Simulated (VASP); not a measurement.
Write the native input for VASP 6.6.1 that does the following.

| Property | Result |
| --- | --- |
| Task | relaxation of cell and atoms |
| Functional | PBE |
| Potentials or basis | VASP PAW PBE potentials, release 64 (Ga_d, Te, S) |
| Cutoff | 500 eV |
| k mesh | 2 × 2 × 2 |
| Occupations | gaussian, width 0.15 eV |
| Spin | no spin polarisation |
| Dipole correction | no |
| Further INCAR settings | ALGO = Normal; EDIFF = 1e-07; IBRION = 2; EDIFFG = -0.08; NSW = 36; ISIF = 3 |

The structure of Ga2TeS5 lies in POSCAR:

```
Ga2TeS5
1.0
    0.0000000000      4.7886555200      4.7886555200
    4.7886555200      0.0000000000      4.7886555200
    4.7886555200      4.7886555200      0.0000000000
Ga Te S
2 1 5
Direct
    0.0000000000      0.0000000000      0.0000000000
    0.7500000000      0.7500000000      0.7500000000
    0.2500000000      0.2500000000      0.2500000000
    0.5000000000      0.5000000000      0.5000000000
    0.6297189900      0.6297189900      0.6297189900
    0.6297189900      0.6297189900      0.1108430300
    0.6297189900      0.1108430300      0.6297189900
    0.1108430300      0.6297189900      0.6297189900
```

The cell was generated, and may not be a known phase.

These files were run (other wordings do the same):

INCAR

```
SYSTEM = Ga2TeS5
ALGO = Normal ; EDIFF = 1E-7
EDIFFG = -0.08 ; ENCUT = 500
GGA = PE ; GGA_COMPAT = .FALSE.
IBRION = 2 ; ISIF = 3
ISMEAR = 0 ; LASPH = .TRUE.
LCHARG = .FALSE. ; LREAL = .FALSE.
LWAVE = .FALSE. ; NELM = 120
NELMIN = 4 ; NSW = 36
PREC = Accurate ; SIGMA = 0.15
```

KPOINTS

```
k-points
0
G
  2 2 2
  0 0 0
```

Potentials or basis: VASP PAW PBE potentials, release 64 (Ga_d, Te, S).

Command:

```sh
$ cat potpaw_PBE.64/Ga_d/POTCAR potpaw_PBE.64/Te/POTCAR potpaw_PBE.64/S/POTCAR > POTCAR
$ mpirun -np 1 vasp_std > vasp.out
```

It gave:

* Relaxed volume: 33.80 Å³/atom
* Relaxed cell: a = 7.259 Å, b = 7.259 Å, c = 7.259 Å, α = 60.00°, β = 60.00°, γ = 60.00°
* Space group after relaxing (to 0.1 Å): F-43m (No. 216)
* Energy gained by relaxing: 309.9 meV/atom
* Ionic steps: 6
* Pressure after relaxing: 0.0 GPa
* Largest force after relaxing: 0.027 eV/Å
* Band gap on the k mesh: zero (bands 31 and 32 overlap by 0.22 eV)

Caveat: the k points lie up to 0.53 Å⁻¹ apart in the final cell; the volume moved by over 15 % at a fixed basis, so the end points are rough; spin-orbit coupling is left out, which moves the levels of the heavy elements.

It took 5 min on 1 thread of Intel(R) Xeon(R) Processor (Emerald Rapids), on a shared host, peak memory 0.37 GiB.
